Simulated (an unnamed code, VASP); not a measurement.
# Two plane-wave programs on Mo60S119

```
Mo S
1.0
    15.61164    0.00000    0.00000
     0.00000   16.22410    0.00000
     0.00000    0.00000   12.08270
Mo S
60 119
Direct
  0.00019 0.22236 0.24830
  0.10036 0.05580 0.24855
  0.99997 0.11118 0.74944
  0.10002 0.27787 0.74998
  0.00039 0.55516 0.24930
  0.10105 0.38886 0.24885
  0.99998 0.44452 0.75006
  0.09998 0.61113 0.75015
  0.00013 0.88870 0.24892
  0.10049 0.72174 0.24935
  0.99995 0.77780 0.74963
  0.09996 0.94447 0.74953
  0.20061 0.22318 0.24882
  0.30009 0.05608 0.24901
  0.20000 0.11118 0.74983
  0.30003 0.27792 0.75026
  0.20181 0.55440 0.25123
  0.30319 0.39067 0.25401
  0.20009 0.44450 0.75034
  0.29999 0.61101 0.75039
  0.20031 0.88854 0.24874
  0.30056 0.72109 0.24911
  0.19996 0.77775 0.74999
  0.29995 0.94445 0.74977
  0.39995 0.22429 0.25102
  0.49980 0.05608 0.24901
  0.39994 0.11118 0.75000
  0.49985 0.27792 0.75026
  0.39994 0.55177 0.25421
  0.49671 0.39067 0.25401
  0.39994 0.44447 0.75013
  0.49990 0.61101 0.75039
  0.39995 0.88871 0.24880
  0.49933 0.72109 0.24911
  0.39994 0.77772 0.75015
  0.49993 0.94445 0.74977
  0.59928 0.22318 0.24882
  0.69954 0.05580 0.24855
  0.59989 0.11118 0.74983
  0.69987 0.27787 0.74998
  0.59808 0.55440 0.25123
  0.69884 0.38886 0.24885
  0.59980 0.44450 0.75034
  0.69990 0.61113 0.75015
  0.59958 0.88854 0.24874
  0.69940 0.72174 0.24935
  0.59993 0.77775 0.74999
  0.69992 0.94447 0.74953
  0.79971 0.22236 0.24830
  0.89995 0.05554 0.24856
  0.79992 0.11118 0.74944
  0.89994 0.27786 0.74968
  0.79950 0.55516 0.24930
  0.89995 0.38887 0.24846
  0.79991 0.44452 0.75006
  0.89994 0.61115 0.74986
  0.79976 0.88870 0.24892
  0.89995 0.72189 0.24938
  0.79994 0.77780 0.74964
  0.89994 0.94449 0.74934
  0.00006 0.22245 0.61946
  0.10009 0.05566 0.61937
  0.00009 0.11122 0.37854
  0.10010 0.27783 0.37859
  0.99989 0.22219 0.87982
  0.09987 0.05558 0.87972
  0.00015 0.11105 0.11838
  0.10064 0.27812 0.11835
  0.00003 0.55558 0.61980
  0.10007 0.38906 0.61996
  0.00022 0.44385 0.37889
  0.10037 0.61070 0.37974
  0.99990 0.55565 0.88021
  0.10002 0.38894 0.88031
  0.00083 0.44450 0.11869
  0.10159 0.61005 0.12019
  0.00002 0.88887 0.61927
  0.10006 0.72214 0.61970
  0.00020 0.77759 0.37925
  0.10030 0.94449 0.37874
  0.99989 0.88900 0.87965
  0.09985 0.72234 0.88011
  0.00024 0.77719 0.11923
  0.10025 0.94425 0.11872
  0.20009 0.22240 0.61986
  0.30001 0.05563 0.61964
  0.20002 0.11170 0.37887
  0.29927 0.27919 0.38134
  0.20001 0.22227 0.88021
  0.29992 0.05556 0.88003
  0.20065 0.11196 0.11860
  0.30271 0.28229 0.12089
  0.19998 0.55558 0.62005
  0.29998 0.38898 0.62010
  0.20080 0.44304 0.38146
  0.30158 0.61085 0.38156
  0.19998 0.55557 0.88054
  0.30031 0.38910 0.88073
  0.20525 0.44446 0.12100
  0.30261 0.60645 0.12114
  0.20004 0.88879 0.61954
  0.30000 0.72207 0.62002
  0.20061 0.77743 0.37910
  0.30005 0.94452 0.37891
  0.19988 0.88898 0.87991
  0.29992 0.72218 0.88039
  0.20053 0.77672 0.11891
  0.30013 0.94470 0.11881
  0.39994 0.22231 0.61993
  0.49988 0.05563 0.61964
  0.39995 0.11157 0.37950
  0.50062 0.27919 0.38134
  0.39994 0.22229 0.88041
  0.49997 0.05556 0.88003
  0.39995 0.11305 0.11990
  0.49718 0.28230 0.12090
  0.39994 0.55556 0.62017
  0.49991 0.38898 0.62010
  0.49831 0.61085 0.38156
  0.39994 0.55517 0.88079
  0.49958 0.38910 0.88073
  0.39995 0.44428 0.38555
  0.49728 0.60644 0.12114
  0.39994 0.88875 0.61966
  0.49989 0.72207 0.62002
  0.39995 0.77752 0.37889
  0.49984 0.94452 0.37891
  0.39994 0.88899 0.88004
  0.49997 0.72218 0.88039
  0.39995 0.77709 0.11876
  0.49976 0.94470 0.11881
  0.59980 0.22240 0.61986
  0.69979 0.05566 0.61937
  0.59987 0.11170 0.37887
  0.69979 0.27783 0.37859
  0.59988 0.22227 0.88021
  0.70002 0.05558 0.87972
  0.59925 0.11196 0.11860
  0.69925 0.27812 0.11835
  0.59991 0.55558 0.62005
  0.69981 0.38906 0.61996
  0.59910 0.44304 0.38146
  0.69953 0.61070 0.37974
  0.59991 0.55557 0.88054
  0.69986 0.38894 0.88031
  0.59464 0.44446 0.12100
  0.69830 0.61005 0.12019
  0.59985 0.88879 0.61954
  0.69983 0.72214 0.61970
  0.59928 0.77743 0.37910
  0.69959 0.94449 0.37874
  0.60001 0.88898 0.87991
  0.70004 0.72234 0.88011
  0.59936 0.77672 0.11891
  0.69964 0.94425 0.11872
  0.79983 0.22246 0.61946
  0.89994 0.05569 0.61917
  0.79980 0.11122 0.37854
  0.89995 0.27769 0.37845
  0.79999 0.22219 0.87982
  0.89994 0.05559 0.87953
  0.79974 0.11105 0.11838
  0.89995 0.27789 0.11820
  0.79985 0.55558 0.61980
  0.89994 0.38910 0.61970
  0.79967 0.44384 0.37889
  0.89995 0.61064 0.37931
  0.79999 0.55565 0.88021
  0.89994 0.38889 0.88006
  0.79906 0.44450 0.11869
  0.89995 0.61071 0.11942
  0.79987 0.88887 0.61927
  0.89994 0.72218 0.61947
  0.79969 0.77759 0.37925
  0.89995 0.94442 0.37887
  0.80000 0.88900 0.87965
  0.89994 0.72235 0.87988
  0.79965 0.77719 0.11923
  0.89995 0.94412 0.11876
```

Alike in both runs: functional PBE; k mesh 1 × 1 × 1; occupations fermi-dirac, width 0.01 eV; no spin polarisation.

The unnamed code relaxed the structure, and its values are those at the end. VASP's run is a single point on that final structure, the one shown.

|  | VASP | unnamed code |
| --- | --- | --- |
| version | VASP 6.6.1 | unnamed code |
| potentials or method | VASP PAW PBE potentials, release 64 (Mo_sv, S) | plane-wave PAW DFT |
| plane-wave cutoff (eV) | 400 | 420 |
| valence electrons in the cell | 1554 | 1554 |

```csv
,VASP,unnamed code,unnamed code less VASP
rms of the force components (eV/Å),0.006,0.000,-0.0058
```

Time and hardware:

|  | unnamed code | VASP |
| --- | --- | --- |
| wall time | 14 s | not given |
| run on | 4 threads | 1 MPI rank |
| processor | AMD EPYC 7R13 (Zen 3) | AMD EPYC 7R13 (Zen 3) |
| GPUs | 1 NVIDIA H100 GPU | 1 NVIDIA H100 GPU |
| launch command | not recorded | `mpirun -np 1 vasp_gam > vasp.out` |

Each run was timed once on a host shared with other jobs, which can slow it. The unnamed code's time covers its whole relaxation, of 5 steps. The unnamed code was a development build. These times show the scale of the cost.
